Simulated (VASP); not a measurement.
# Sr in VASP: a series of runs

Runs on Sr. Level: PBE. Tasks: single point, relaxation of cell and atoms.

Everything below comes from runs of VASP 6.6.1. Logs are shortened: lines on timing, memory, paths and dates and some standing lists are left out, and cuts for length are marked.

## (1) The cell of the first run

It takes space group Pm-3m (No. 221, cubic). The conventional cell has a = 3.850 Å, b = 3.850 Å, c = 3.850 Å, α = 90.00°, β = 90.00°, γ = 90.00°. Within 5.1 Å of Sr (site symmetry m-3m) lie 6 Sr at 3.85 Å.

## (2) Single point, PBE

Input file INCAR:

```
SYSTEM = Sr
  PREC = Accurate
  ENCUT = 520
  EDIFF = 1E-6
  ISMEAR = -1
  SIGMA = 0.05
  LREAL = .False.
  LASPH = .True.
  NELM = 60
  ALGO = Normal
  ISIF = 2
  LWAVE = .False.
  LCHARG = .False.
  GGA = PE
  NBANDS = 11
```

Input file KPOINTS:

```
Automatic mesh
0
Gamma
  13 13 13
  0 0 0
```

Input file POSCAR:

```
Sr
1.0
    3.8495821353      0.0000000000      0.0000000000
    0.0000000000      3.8495821353      0.0000000000
    0.0000000000      0.0000000000      3.8495821353
Sr
1
Direct
    0.0000000000      0.0000000000      0.0000000000
```

Potentials or basis: VASP PAW PBE potentials, release 64 (Sr_sv).

Run with:

```bash
$ cat potpaw_PBE.64/Sr_sv/POTCAR > POTCAR
$ mpirun -np 1 vasp_std > vasp.out
```

OUTCAR:

```text
SYSTEM = Sr
   PREC = Accurate
   ENCUT = 520
   EDIFF = 1E-6
   ISMEAR = -1
   LREAL = .False.
   LASPH = .True.
   NELM = 60
   ISIF = 2
   GGA = PE

 ion  position               nearest neighbor table
   1  0.000  0.000  0.000-

  LATTYP: Found a simple cubic cell.
 ALAT       =     3.8495821353

  Lattice vectors:

 A1 = (   3.8495821353,   0.0000000000,   0.0000000000)
 A2 = (   0.0000000000,   3.8495821353,   0.0000000000)
 A3 = (   0.0000000000,   0.0000000000,   3.8495821353)

Analysis of symmetry for initial positions (statically):
=====================================================================
 Subroutine PRICEL returns:
 Original cell was already a primitive cell.

 Routine SETGRP: Setting up the symmetry group for a
 simple cubic supercell.

 Subroutine GETGRP returns: Found 48 space group operations
 (whereof 48 operations were pure point group operations)
 out of a pool of 48 trial point group operations.

The static configuration has the point symmetry O_h .

Analysis of symmetry for dynamics (positions and initial velocities):
=====================================================================
 Subroutine PRICEL returns:
 Original cell was already a primitive cell.

 Routine SETGRP: Setting up the symmetry group for a
 simple cubic supercell.

 Subroutine GETGRP returns: Found 48 space group operations
 (whereof 48 operations were pure point group operations)
 out of a pool of 48 trial point group operations.

The dynamic configuration has the point symmetry O_h .

 Subroutine INISYM returns: Found 48 space group operations
 (whereof 48 operations are pure point group operations),
 and found     1 'primitive' translations

----------------------------------------------------------------------------------------

                                     Primitive cell

  volume of cell :      57.0480

  direct lattice vectors                    reciprocal lattice vectors
     3.849582135  0.000000000  0.000000000     0.259768454  0.000000000  0.000000000
     0.000000000  3.849582135  0.000000000     0.000000000  0.259768454  0.000000000
     0.000000000  0.000000000  3.849582135     0.000000000  0.000000000  0.259768454

  length of vectors
     3.849582135  3.849582135  3.849582135     0.259768454  0.259768454  0.259768454

  position of ions in fractional coordinates (direct lattice)
     0.000000000  0.000000000  0.000000000

  ion indices of the primitive-cell ions
   primitive index   ion index
                 1           1

----------------------------------------------------------------------------------------

 KPOINTS: Automatic mesh

Automatic generation of k-mesh.
 Grid dimensions read from file:
 generate k-points for:   13   13   13

 Generating k-lattice:

  Cartesian coordinates                     Fractional coordinates (reciprocal lattice)
     0.019982189  0.000000000  0.000000000     0.076923077  0.000000000  0.000000000
     0.000000000  0.019982189  0.000000000     0.000000000  0.076923077  0.000000000
     0.000000000  0.000000000  0.019982189     0.000000000  0.000000000  0.076923077

  Length of vectors
     0.019982189  0.019982189  0.019982189

  Shift w.r.t. Gamma in fractional coordinates (k-lattice)
     0.000000000  0.000000000  0.000000000

 Subroutine IBZKPT returns following result:
 ===========================================

 Found     84 irreducible k-points:

 Following reciprocal coordinates:
            Coordinates               Weight
  0.000000  0.000000  0.000000      1.000000
  0.076923  0.000000  0.000000      6.000000
  0.153846  0.000000  0.000000      6.000000
  0.230769  0.000000  0.000000      6.000000
  0.307692  0.000000  0.000000      6.000000
  0.384615  0.000000  0.000000      6.000000
[... 16 lines left out ...]
  0.307692  0.307692  0.000000     12.000000
  0.384615  0.307692  0.000000     24.000000
 [... further k-points ...]
   k-points           NKPTS =     84   k-points in BZ     NKDIM =     84   number of bands    NBANDS=     11
   number of dos      NEDOS =    301   number of ions     NIONS =      1
   total plane-waves  NPLWV =  27000
   dimension x,y,z NGX =    30 NGY =   30 NGZ =   30
   dimension x,y,z NGXF=    60 NGYF=   60 NGZF=   60
   ions per type =               1
   NGX,Y,Z   is equivalent  to a cutoff of  12.96, 12.96, 12.96 a.u.
   NGXF,Y,Z  is equivalent  to a cutoff of  25.91, 25.91, 25.91 a.u.
 SYSTEM =  Sr
   PREC   = accura    normal or accurate (medium, high low for compatibility)
   ISTART =      0    job   : 0-new  1-cont  2-samecut
   ICHARG =      2    charge: 1-file 2-atom 10-const
   ISPIN  =      1    spin polarized calculation?
   LNONCOLLINEAR =      F non collinear calculations
   LSORBIT =      F    spin-orbit coupling
   LASPH  =      T    aspherical Exc in radial PAW
   ENCUT  =  520.0 eV  38.22 Ry    6.18 a.u.   7.16  7.16  7.16*2*pi/ulx,y,z
   NELM   =     60;   NELMIN=  2; NELMDL= -5     # of ELM steps
   EDIFF  = 0.1E-05   stopping-criterion for ELM
   LREAL  =      F    real-space projection
   EDIFFG = 0.1E-04   stopping-criterion for IOM
   NSW    =      0    number of steps for IOM
   IBRION =     -1    ionic relax: 0-MD 1-quasi-New 2-CG
   NFREE  =      0    steps in history (QN), initial steepest desc. (CG)
   ISIF   =      2    stress and relaxation
   ISYM   =      2    0-nonsym 1-usesym 2-fastsym
   POTIM  = 0.5000    time-step for ionic-motion
   TEBEG  =    0.0;   TEEND  =   0.0 temperature during run
   PSTRESS=    0.0 pullay stress
   NELECT =      10.0000    total number of electrons
   NUPDOWN=      -1.0000    fix difference up-down
   EMIN   =  10.00;   EMAX   =-10.00  energy-range for DOS
   EFERMI =   0.00;   METHOD = LEGACY
   ISMEAR =    -1;   SIGMA  =   0.05  broadening in eV -4-tet -1-fermi 0-gaus
   EFERMI_NEDOS =   21; number of points for ismear=-14 and -15
   IALGO  =     38    algorithm
   IMIX   =      4    mixing-type and parameters
     AMIX     =   0.40;   BMIX     =  1.00
     AMIX_MAG =   1.60;   BMIX_MAG =  1.00
  volume/ion in A,a.u.               =      57.05       384.98
  Fermi-wavevector in a.u.,A,eV,Ry     =   0.916209  1.731384 11.421261  0.839439
  Thomas-Fermi vector in A             =   2.041038
   LORBIT       =      0    0 simple, 1 ext, 2 COOP (PROOUT), +10 PAW based schemes
   GGA     = PE    functional components
[... 5 lines left out ...]
 non-spin polarized calculation
  energy-cutoff  :      520.00
  volume of cell :       57.05
 maximum number of plane-waves:      1554
 NGX is ok and might be reduce to    30
   NGX = 15   NGY = 15   NGZ = 15

 number of electron      10.0000000 magnetization

 Free energy of the ion-electron system (eV)
  ---------------------------------------------------
  ext. energy  EPLUGINS =         0.00000000
  ---------------------------------------------------
  free energy    TOTEN  =        -1.25466877 eV

  energy without entropy =       -1.24302437  energy(sigma->0) =       -1.24884657

 E-fermi :   1.2965     XC(G=0):  -7.2251

 val. band max:        1.2909859286   @ k =   0.4615   0.1538   0.1538
 cond. band min:       1.3087706194   @ k =   0.4615   0.3077   0.3077
 fundamental gap:      0.0177846908
 Fermi energy:         1.2965394986

 k-point     1 :       0.0000    0.0000    0.0000
  band No.  band energies     occupation
      1     -35.5264      2.00000
      2     -17.3782      2.00000
      3     -17.3782      2.00000
      4     -17.3782      2.00000
      5      -2.0847      2.00000
      6       2.0347      0.00000
      7       2.0347      0.00000
      8       6.2347      0.00000
      9       6.2347      0.00000
     10       6.2347      0.00000
     11       8.6865      0.00000

 k-point     2 :       0.0769    0.0000    0.0000
  band No.  band energies     occupation
      1     -35.5253      2.00000
      2     -17.3947      2.00000
      3     -17.3768      2.00000
      4     -17.3768      2.00000
      5      -2.0070      2.00000
      6       2.0624      0.00000
      7       2.0723      0.00000
      8       6.0441      0.00000
      9       6.0441      0.00000
     10       6.2452      0.00000
     11       8.2728      0.00000

 k-point     3 :       0.1538    0.0000    0.0000
  band No.  band energies     occupation
      1     -35.5225      2.00000
      2     -17.4399      2.00000
      3     -17.3730      2.00000
      4     -17.3730      2.00000
      5      -1.7809      2.00000
      6       2.1417      0.00000
      7       2.1539      0.00000
      8       5.6306      0.00000
      9       5.6306      0.00000
     10       6.2745      0.00000
     11       7.5446      0.00000

 k-point     4 :       0.2308    0.0000    0.0000
  band No.  band energies     occupation
      1     -35.5185      2.00000
      2     -17.5028      2.00000
      3     -17.3676      2.00000
      4     -17.3676      2.00000
      5      -1.4253      2.00000
      6       2.1807      0.00000
      7       2.2600      0.00000
      8       5.1912      0.00000
      9       5.1912      0.00000
     10       6.3165      0.00000
     11       6.9928      0.00000
[... 239 lines left out ...]
 k-point    22 :       0.4615    0.2308    0.0000
  band No.  band energies     occupation
      1     -35.5010      2.00000
      2     -17.6364      2.00000
      3     -17.4736      2.00000
      4     -17.3444      2.00000
      5       0.6488      2.00000
      6       1.2298      1.58345
      7       3.0343      0.00000
      8       3.8951      0.00000
      9       4.5928      0.00000
     10       5.5725      0.00000
     11       7.4765      0.00000

 k-point    23 :       0.3077    0.3077    0.0000
  band No.  band energies     occupation
      1     -35.5022      2.00000
      2     -17.5497      2.00000
      3     -17.5434      2.00000
      4     -17.3461      2.00000
      5       0.0283      2.00000
      6       2.0063      0.00000
      7       3.0198      0.00000
      8       3.7272      0.00000
      9       4.9704      0.00000
     10       5.2167      0.00000
     11       7.6059      0.00000

 k-point    24 :       0.3846    0.3077    0.0000
  band No.  band energies     occupation
      1     -35.4988      2.00000
      2     -17.5988      2.00000
      3     -17.5401      2.00000
      4     -17.3415      2.00000
      5       0.4543      2.00000
      6       1.7357      0.00031
      7       3.1815      0.00000
      8       3.7343      0.00000
      9       4.8141      0.00000
     10       5.1951      0.00000
     11       7.4610      0.00000

 [... further k-points ...]
[... 5 lines left out ...]
  --------------------------------------------------------------------------------------
  -------------------------------------------------------------------------------------
  Total        0.0084115      0.0084115      0.0084115     -0.0000000     -0.0000000      0.0000000
  in kB        0.2362356      0.2362356      0.2362356     -0.0000000     -0.0000000      0.0000000
  external PRESSURE =       0.2362356 kB  Pullay stress =       0.0000000 kB

 VOLUME and BASIS-vectors are now :
 -----------------------------------------------------------------------------
  energy-cutoff  :      520.00
  volume of cell :       57.05
      direct lattice vectors                 reciprocal lattice vectors
     3.849582135  0.000000000  0.000000000     0.259768454  0.000000000  0.000000000
     0.000000000  3.849582135  0.000000000     0.000000000  0.259768454  0.000000000
     0.000000000  0.000000000  3.849582135     0.000000000  0.000000000  0.259768454

 POSITION                                       TOTAL-FORCE (eV/Angst)
 -----------------------------------------------------------------------------------
      0.00000      0.00000      0.00000         0.000000      0.000000      0.000000
 -----------------------------------------------------------------------------------
    total drift:                                0.000000      0.000000     -0.000000

  FREE ENERGIE OF THE ION-ELECTRON SYSTEM (eV)
  ---------------------------------------------------
  free  energy   TOTEN  =        -1.2546687700 eV

  energy  without entropy=       -1.2430243676  energy(sigma->0) =       -1.24884657
```

Run time: 17 s. Hardware: 1 thread of Intel Xeon 6975P-C (Granite Rapids), shared host; peak memory 0.19 GiB.

Results:

```
Free energy            : -1.2547 eV
Pressure               : 0.0 GPa
Band gap on the k mesh : zero (band 5 reaches 1.81 eV, above the bottom of band 6 at 1.22 eV)
```

## (3) Relaxation of cell and atoms, PBE

This run uses another cell than the first one, of 33.37 Å³/atom, 0.585 times its volume.

Input file INCAR:

```
  PREC = Accurate
  ENCUT = 600
  EDIFF = 1E-7
  ISMEAR = -1
  SIGMA = 0.05
  LREAL = False
  LASPH = True
  NELM = 60
  ALGO = Normal
  ISIF = 3
  LWAVE = False
  LCHARG = False
  GGA = PE
  IBRION = 2
  NSW = 100
  EDIFFG = -0.005
```

Input file KPOINTS:

```
Automatic mesh
0
Gamma
  13 13 13
```

Input file POSCAR:

```
Sr
1.0
    3.2195088072      0.0000000000      0.0000000000
    0.0000000000      3.2195088072      0.0000000000
    0.0000000000      0.0000000000      3.2195088072
Sr
1
Direct
    0.0000000000      0.0000000000      0.0000000000
```

Potentials or basis: VASP PAW PBE potentials, release 64 (Sr_sv).

Run with:

```bash
$ cat potpaw_PBE.64/Sr_sv/POTCAR > POTCAR
$ mpirun -np 1 vasp_std > vasp.out
```

Run time: 64 s. Hardware: 1 thread of Intel Xeon 6975P-C (Granite Rapids), shared host; peak memory 0.18 GiB.

The run converged. Its results:

```yaml
Free_energy: -1.2520 eV
Relaxed_volume: 57.13 Å³/atom
Relaxed_cell: a = 3.851 Å, b = 3.851 Å, c = 3.851 Å, α = 90.00°, β = 90.00°, γ = 90.00°
Space_group_after_relaxing_to_0.05_Å: Pm-3m (No. 221)
Energy_gained_by_relaxing: 474.9 meV/atom
Ionic_steps: 6
Pressure_after_relaxing: 0.0 GPa
Band_gap_on_the_k_mesh: zero (band 5 reaches 1.81 eV, above the bottom of band 6 at 1.21 eV)
```

Step by step:
```tsv
step	energy change (eV)	largest force (eV/Å)	pressure (GPa)	volume (Å³)
1	0.0000	0.0000	10.24	33.37
2	-0.3941	0.0000	2.52	44.76
3	-0.4595	0.0000	0.90	51.23
4	-0.4502	0.0000	-0.80	65.99
5	-0.4747	0.0000	-0.09	57.80
6	-0.4749	0.0000	-0.01	57.13
```

Final structure:
```xyz
1
Lattice="3.8515 0.0000 0.0000 0.0000 3.8515 0.0000 0.0000 0.0000 3.8515" Properties=species:S:1:pos:R:3 pbc="T T T"
Sr    0.0000    0.0000    0.0000
```

Levels at points of the mesh, in eV from the Fermi level:
```
           k point  band 2  band 3  band 4  band 5  band 6  band 7  band 8  band 9
(0.00, 0.00, 0.00)  -18.68  -18.68  -18.68   -3.38    0.74    0.74    4.93    4.93
```

Caveat: the volume moved by over 15 % at a fixed basis, so the end points are rough.

(Continued in part 2 of 2.)
